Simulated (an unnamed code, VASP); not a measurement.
## CdTe in VASP and in the unnamed code

```
Cd Te
1.0
    -0.01093    3.26902    3.26902
     3.26902   -0.01093    3.26902
     3.26902    3.26902   -0.01093
Cd Te
1 1
Cartesian
  -0.0022 -0.0022 -0.0022
  1.6340 1.6340 1.6340
```

Change from the starting cell: shear_111 strain -0.5%.

Alike in both runs: task single point; functional r2SCAN; k mesh 6 × 6 × 6; no spin polarisation.

|  | VASP | unnamed code |
| --- | --- | --- |
| version | VASP 6.6.1 | unnamed code |
| potentials or method | VASP PAW PBE potentials, release 64 (Cd, Te) | plane waves, PAW |
| plane-wave cutoff (eV) | 520 | 500 |
| occupations | gaussian, width 0.01 eV | fixed |
| valence electrons in the cell | 18 | 36 |

VASP gave:

| Item | Value |
| --- | --- |
| gap on the k mesh at the Fermi level (eV) | 1.15 |
| pressure (GPa) | 0.3 |
| traceless stress, the component that is largest in VASP (GPa) | 0.07 |

**Question.** What did the unnamed code give for the same quantities?

**Answer.** gap on the k mesh at the Fermi level (eV): 1.16; pressure (GPa): 0.2; traceless stress, the component that is largest in VASP (GPa): 0.07.

VASP's potentials were made for PBE, not for r2SCAN. VASP's potentials hold 18 valence electrons a cell and the unnamed code's 36, so a difference there can come from the potentials and not from the codes.

Neither program's run includes spin-orbit coupling.

Cost of the runs:

- unnamed code: 1.5 s of wall time on 4 threads of an AMD EPYC 9R45 (Zen 5), started by `dft run input.yaml --threads 4 --pin off --max-ram 4608MiB --backend cpu --events-out ev --progress --plain --runs-dir out`.

Each run was timed once on a host shared with other jobs, which can slow it. A time includes anything else that the run computed. The unnamed code was a development build. These times show the scale of the cost.
